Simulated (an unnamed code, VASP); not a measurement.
# AgBr: VASP and the unnamed code over several settings

```
Ag Br
1.0
     0.00000    2.81156    2.81156
     2.81156    0.00000    2.81156
     2.81156    2.81156    0.00000
Ag Br
1 1
Direct
  0.00000 0.00000 0.00000
  0.50000 0.50000 0.50000
```

Single points on this cell with VASP 6.6.1 and the unnamed code. Each row is one pair of runs. Alike in all rows: spin: off; k mesh: 8 × 8 × 8; smearing: fermi-dirac, width 0.05 eV; VASP's potentials, cutoff: VASP PAW PBE potentials, release 64 (Ag, Br), 500 eV; the unnamed code's potentials, cutoff: unnamed-code PAW, 420 eV.

| level | gap on the k mesh at the Fermi level (eV), VASP | gap on the k mesh at the Fermi level (eV), the unnamed code | least direct gap on the mesh (eV), VASP | least direct gap on the mesh (eV), the unnamed code | pressure (GPa), VASP | pressure (GPa), the unnamed code |
| --- | --- | --- | --- | --- | --- | --- |
| PBE+D3(BJ) | 0.67 | 0.67 | 2.83 | 2.84 | 3.1 | 3.1 |
| RPBE | ? | 0.83 | ? | 3.00 | ? | 9.0 |
| SVWN5 | 0.38 | 0.38 | 2.54 | 2.54 | -1.3 | -1.3 |
| RPBE+D4 | 0.83 | 0.83 | 3.00 | 3.00 | 2.9 | 3.0 |
| BLYP | 0.76 | 0.73 | 2.89 | 2.86 | 10.6 | 10.5 |

Q: Fill in what VASP gave in row 2.

A: gap on the k mesh at the Fermi level (eV): 0.83; least direct gap on the mesh (eV): 3.00; pressure (GPa): 8.9.

VASP's potentials hold 18 valence electrons a cell and the unnamed code's 26, so a difference there can come from the potentials and not from the codes.

Wall times: SVWN5 single point in the unnamed code, 0.82 s on 2 threads. Between them, the runs used 1 to 2 threads of various Arm Neoverse and Intel Xeon processors. The hosts were shared, so the times are rough. The unnamed code was a development build.
